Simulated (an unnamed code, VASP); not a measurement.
## Mg2ZnO3: VASP beside the unnamed code

Contents of INCAR:

```
SYSTEM = Mg2ZnO3
PREC = Accurate
ENCUT = 520
EDIFF = 1E-6
ISMEAR = 0
SIGMA = 0.1
LREAL = .FALSE.
LASPH = .TRUE.
NELM = 60
ALGO = Normal
ISIF = 2
LWAVE = .FALSE.
LCHARG = .TRUE.
GGA = PE
LELF = .TRUE.
LVHAR = .TRUE.
NBANDS = 26
```

Contents of KPOINTS:

```
regular mesh
0
G
  8 8 8
  0 0 0
```

Contents of POSCAR:

```
Mg2ZnO3
1.0
   -1.6471772700      1.6471772700      6.9883812900
    1.6471772700     -1.6471772700      6.9883812900
    1.6471772700      1.6471772700     -6.9883812900
Mg Zn O
2 1 3
Direct
    0.6666666700      0.6666666700      0.0000000000
    0.3333333300      0.3333333300      0.0000000000
    0.0000000000      0.0000000000      0.0000000000
    0.5833333300      0.0833333300      0.5000000000
    0.2500000000      0.7500000000      0.5000000000
    0.9166666700      0.4166666700      0.5000000000
```

Input for the unnamed code:

```yaml
crystal:
  lattice:
    - [-1.64717727, 1.64717727, 6.98838129]
    - [1.64717727, -1.64717727, 6.98838129]
    - [1.64717727, 1.64717727, -6.98838129]
  atoms:
    - { symbol: Mg, position: [0.66666667, 0.66666667, 0.0] }
    - { symbol: Mg, position: [0.33333333, 0.33333333, 0.0] }
    - { symbol: Zn, position: [0.0, 0.0, 0.0] }
    - { symbol: O, position: [0.58333333, 0.08333333, 0.5] }
    - { symbol: O, position: [0.25, 0.75, 0.5] }
    - { symbol: O, position: [0.91666667, 0.41666667, 0.5] }
basis:
  ecutwfc: 420
kpoints:
  mp_grid: { grid: [8, 8, 8] }
hamiltonian:
  xc: pbe
scf:
  occupations: { method: gaussian, width: 0.1 }
  lower_state_search: "off"
output:
  forces: true
  stress: true
  eigenvalues: true
```

Alike in both runs: task single point; functional PBE; k mesh 8 × 8 × 8; occupations gaussian, width 0.1 eV; no spin polarisation.

```csv
,VASP,unnamed code
version,VASP 6.6.1,unnamed code
potentials or method,"VASP PAW PBE potentials, release 64 (Mg, Zn, O), cutoff 520 eV","scalar-relativistic, plane waves, PAW"
valence electrons in the cell,34,50
```

The unnamed code gave:

* gap on the k mesh at the Fermi level (eV): 2.09
* least direct gap on the mesh (eV): 2.09
* pressure (GPa): -3.4
* traceless stress, the component that is largest in VASP (GPa): -0.37
* rms of the force components (eV/Å): 0.112

Q: Estimate VASP's values.

A: gap on the k mesh at the Fermi level (eV): 2.07; least direct gap on the mesh (eV): 2.07; pressure (GPa): -3.4; traceless stress, the component that is largest in VASP (GPa): -0.38; rms of the force components (eV/Å): 0.131.

Atom by atom the forces differ by 0.024 eV/Å (rms over components). With one functional, cell and mesh, what is left measures potentials, basis and numerics. VASP's potentials hold 34 valence electrons a cell and the unnamed code's 50, so a difference there can come from the potentials and not from the codes.

Run times:

|  | VASP | unnamed code |
| --- | --- | --- |
| wall time | not given | 5.7 s |
| run on | 1 core | 1 thread |
| processor | AMD EPYC 9R45 (Zen 5) | Intel Xeon 6975P-C (Granite Rapids) |
| launch command | `mpirun -np 1 vasp_std > vasp.out` | `dft run input.yaml --threads 1 --pin off --max-ram 2560MiB --backend cpu --events-out ev --progress --plain --runs-dir out` |

Each run was timed once on a host shared with other jobs, which can slow it. A time includes anything else that the run computed. The unnamed code was a development build. These times show the scale of the cost.
